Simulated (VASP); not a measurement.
# BiB3O6F (a cell with a defect) in VASP: further runs, part 2 of 2

VASP 6.6.1. Earlier steps stand in the parts before.

## (5) Molecular dynamics, PBE

INCAR reads:

```
SYSTEM = BiB3O6F
ALGO = Normal ; EDIFF = 1E-5
ENCUT = 520 ; GGA = PE
IBRION = 0 ; ISIF = 2
ISMEAR = -1 ; ISYM = 0
LASPH = .TRUE. ; LCHARG = .TRUE.
LREAL = .FALSE. ; LWAVE = .FALSE.
MDALGO = 2 ; NELECT = 66.0
NELM = 100 ; NELMIN = 4
NSW = 30 ; POTIM = 1.0
PREC = Accurate ; RANDOM_SEED = 205655 0 0
SIGMA = 0.1 ; SMASS = 0
TEBEG = 100.0 ; TEEND = 100.0
```

KPOINTS reads:

```
k-points
0
G
  4 4 2
  0 0 0
```

POSCAR reads:

```
BiB3O6F
1.0
    3.6628870000      2.4656990000     -0.1340020000
    3.8488380000     -2.7307170000     -0.1490180000
    2.0990470000     -0.0841110000     -6.6343080000
B Bi O F
3 1 6 1
Direct
    0.7069580000      0.2805520000      0.4998600000
    0.3023950000      0.1988190000      0.3066560000
    0.8034740000      0.6871200000      0.6960100000
    0.9987430000      0.9999740000      0.9964160000
    0.3942450000      0.3157990000      0.4478310000
    0.6883680000      0.6087160000      0.5452830000
    0.5007170000      0.0869130000      0.1231470000
    0.9109800000      0.5108070000      0.8715120000
    0.7944000000      0.0206250000      0.6829290000
    0.9821390000      0.2025530000      0.3173410000
    0.4068500000      0.3437150000      0.8695270000
```

Potentials or basis: VASP PAW PBE potentials, release 64 (B, Bi_d, O, F).

The run is started by

```
$ cat potpaw_PBE.64/B/POTCAR potpaw_PBE.64/Bi_d/POTCAR potpaw_PBE.64/O/POTCAR potpaw_PBE.64/F/POTCAR > POTCAR
$ mpirun -np 1 vasp_std > vasp.out
```

OUTCAR:

```text
SYSTEM = BiB3O6F
   EDIFF = 1E-5
   ENCUT = 520
   GGA = PE
   IBRION = 0
   ISIF = 2
   ISMEAR = -1
   ISYM = 0
   LASPH = .TRUE.
   LREAL = .FALSE.
   NELECT = 66.0
   NELM = 100
   NELMIN = 4
   NSW = 30
   POTIM = 1.0
   PREC = Accurate
   TEBEG = 100.0

 ion  position               nearest neighbor table
   1  0.707  0.281  0.500-   5 1.46   9 1.53  10 1.53   6 1.64
   2  0.302  0.199  0.307-  10 1.39   5 1.46   7 1.46
   3  0.803  0.687  0.696-   8 1.37   6 1.46   9 1.54
   4  0.999  1.000  0.996-   7 2.07   8 2.25   9 2.54  10 2.64  11 2.66  11 2.77   7 2.79   8 2.86

   5  0.394  0.316  0.448-   2 1.46   1 1.46
   6  0.688  0.609  0.545-   3 1.46   1 1.64
   7  0.501  0.087  0.123-   2 1.46  11 1.89   4 2.07   4 2.79
   8  0.911  0.511  0.872-   3 1.37   4 2.25   4 2.86
   9  0.794  0.021  0.683-   1 1.53   3 1.54   4 2.54
  10  0.982  0.203  0.317-   2 1.39   1 1.53   4 2.64
  11  0.407  0.344  0.870-   7 1.89   4 2.66   4 2.77
[... 326 lines left out ...]

 number of electron      66.0000013 magnetization

------------------------ aborting loop because EDIFF is reached ----------------------------------------
[... 105 lines left out ...]
--------------------------------------- Ionic step       30  -------------------------------------------

 number of electron      66.0000011 magnetization

 Free energy of the ion-electron system (eV)
  ---------------------------------------------------
  ext. energy  EPLUGINS =         0.00000000
  ---------------------------------------------------
  free energy    TOTEN  =       -76.95187694 eV

  energy without entropy =      -76.72785203  energy(sigma->0) =      -76.83986448

 E-fermi :   1.3603     XC(G=0):  -9.6552

 val. band max:        1.3497488613   @ k =   0.5000  -0.0000   0.0000
 cond. band min:       1.3607123561   @ k =   0.0000   0.5000   0.5000
 fundamental gap:      0.0109634948
 Fermi energy:         1.3603469642

 k-point     1 :       0.0000    0.0000    0.0000
  band No.  band energies     occupation
      1     -20.5955      2.00000
      2     -20.5563      2.00000
      3     -20.4921      2.00000
      4     -20.4485      2.00000
      5     -20.3737      2.00000
      6     -19.7883      2.00000
[... 873 lines left out ...]
  ENERGY OF THE ELECTRON-ION-THERMOSTAT SYSTEM (eV)
  ---------------------------------------------------
% ion-electron   TOTEN  =       -76.951877  see above
  kinetic energy EKIN   =         0.053939
  kin. lattice  EKIN_LAT=         0.000000  (temperature   41.73 K)
  nose potential ES     =         0.999275
  nose kinetic   EPS    =         0.180645
  ---------------------------------------------------
  total energy   ETOTAL =       -75.718018 eV
```

OSZICAR:

```text
N       E                     dE             d eps       ncg     rms          rms(c)
DAV:   1     0.669171190208E+03    0.66917E+03   -0.34516E+04  1560   0.177E+03
[... 188 lines left out ...]
     29 T=    42. E= -.75718003E+02 F= -.76937656E+02 E0= -.76825857E+02  EK= 0.54311E-01 SP= 0.96E+00 SK= 0.20E+00
       N       E                     dE             d eps       ncg     rms          rms(c)
DAV:   1    -0.769518694213E+02   -0.14212E-01   -0.29042E-04  1503   0.628E-01    0.237E-02
DAV:   2    -0.769518863705E+02   -0.16949E-04   -0.28084E-04  1673   0.946E-02    0.242E-02
DAV:   3    -0.769518771464E+02    0.92241E-05   -0.25461E-05  1068   0.425E-02    0.102E-02
DAV:   4    -0.769518769386E+02    0.20778E-06   -0.83556E-06   780   0.186E-02
     30 T=    42. E= -.75718018E+02 F= -.76951877E+02 E0= -.76839864E+02  EK= 0.53939E-01 SP= 0.10E+01 SK= 0.18E+00
```

Run time: 9.9 min. Hardware: 1 thread of Intel Xeon 6975P-C (Granite Rapids), shared host; peak memory 0.41 GiB.

Step by step:
```
step  potential energy change (eV)  largest force (eV/Å)  pressure (GPa)  volume (Å³)  temperature (K)
   1                        0.0000                2.9917          -17.92       127.78              102
   2                       -0.0156                2.9304          -18.02       127.78              112
   3                       -0.0513                2.8414          -18.08       127.78              139
   4                       -0.1039                2.8263          -18.10       127.78              177
   5                       -0.1688                2.7860          -18.08       127.78              220
   6                       -0.2408                2.7250          -18.00       127.78              260
   7                       -0.3143                2.6386          -17.86       127.78              288
   8                       -0.3846                2.5315          -17.65       127.78              298
   9                       -0.4491                2.4089          -17.38       127.78              289
  10                       -0.5072                2.2770          -17.08       127.78              266
  11                       -0.5599                2.2534          -16.77       127.78              235
  12                       -0.6092                2.4542          -16.49       127.78              203
  13                       -0.6565                2.5437          -16.23       127.78              174
  14                       -0.7022                2.5239          -16.02       127.78              151
  15                       -0.7463                2.4184          -15.83       127.78              132
  16                       -0.7882                2.2408          -15.69       127.78              116
  17                       -0.8271                2.0187          -15.57       127.78              104
  18                       -0.8626                1.7730          -15.47       127.78               93
  19                       -0.8946                1.5182          -15.38       127.78               83
  20                       -0.9231                1.2695          -15.31       127.78               75
  21                       -0.9486                1.1112          -15.24       127.78               68
  22                       -0.9714                1.0415          -15.19       127.78               61
  23                       -0.9919                0.9758          -15.15       127.78               56
  24                       -1.0108                0.9126          -15.10       127.78               52
  25                       -1.0283                0.9065          -15.07       127.78               48
  26                       -1.0448                0.9044          -15.03       127.78               46
  27                       -1.0604                0.9013          -15.01       127.78               44
  28                       -1.0755                0.8972          -14.98       127.78               43
  29                       -1.0901                0.8923          -14.96       127.78               42
  30                       -1.1044                0.8861          -14.93       127.78               42
```

Caveat: the k points lie up to 0.48 Å⁻¹ apart; the cell carries a net charge on a neutralising background, which shifts energy and pressure; the cell is charged against a uniform background, so pressure and absolute levels hang on convention; spin-orbit coupling is left out, which moves the levels of the heavy elements.
